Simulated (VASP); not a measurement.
# BeTe: single point with PBE

The system is BeTe.

```
CELL_PARAMETERS angstrom
-0.04285 2.82862 2.82862
2.82862 -0.04285 2.82862
2.78577 2.78577 0.00000
ATOMIC_POSITIONS crystal
Be 0.99834 0.99834 0.00166
Te 0.25166 0.25166 0.24834
```

This cell differs from its parent crystal: shear xy strain -3.0%.

```
Program                : VASP 6.6.1
Task                   : single point
Functional             : PBE
Potentials or basis    : VASP PAW PBE potentials, release 64 (Be, Te)
Cutoff                 : 520 eV
k mesh                 : 4 × 4 × 4
Occupations            : gaussian, width 0.01 eV
Spin                   : no spin polarisation
Dipole correction      : no
Further INCAR settings : ALGO = Normal; EDIFF = 1e-07; NBANDS = 11
```

| Item | Value |
| --- | --- |
| Pressure | 0.8 GPa |
| Largest force | 0.003 eV/Å |
| Band gap on the k mesh | 1.83 eV, indirect (least direct gap 3.31 eV) |

Forces on the atoms (eV/Å):
```
Be   0.000  0.000 -0.003
Te   0.000  0.000  0.003
```

Stress tensor (GPa, compression positive):
```
0.83 1.54 0.00
1.54 0.83 0.00
0.00 0.00 0.77
```

Levels at points of the mesh, in eV from the valence-band top:
```csv
k point,band 1,band 2,band 3,band 4,band 5,band 6,band 7,band 8,band 9
"(0.00, 0.00, 0.00)",-12.33,-0.22,-0.12,0.00,3.31,3.35,3.64,3.79,8.19
"(0.50, 0.00, 0.00)",-11.06,-5.59,-1.19,-1.11,3.03,4.47,4.59,7.77,10.58
"(0.50, 0.50, 0.00)",-10.53,-5.17,-2.88,-2.54,1.83,2.62,9.42,9.58,11.34
"(0.00, 0.00, 0.50)",-10.96,-5.57,-1.33,-1.27,2.80,4.36,4.47,7.63,10.73
"(0.50, 0.00, 0.50)",-10.53,-5.17,-2.71,-2.71,1.88,2.56,9.45,9.47,11.38
```

Wall time 11 s on 1 thread of AMD EPYC 7R43 64-Core Processor (Zen 3), with other jobs on the host, peak memory 0.13 GiB.

Caveat: the k points lie up to 0.49 Å⁻¹ apart; the cell differs from its parent crystal (shear xy strain -3.0%); spin-orbit coupling is left out, which moves the levels of the heavy elements. A k mesh can miss the band edges.
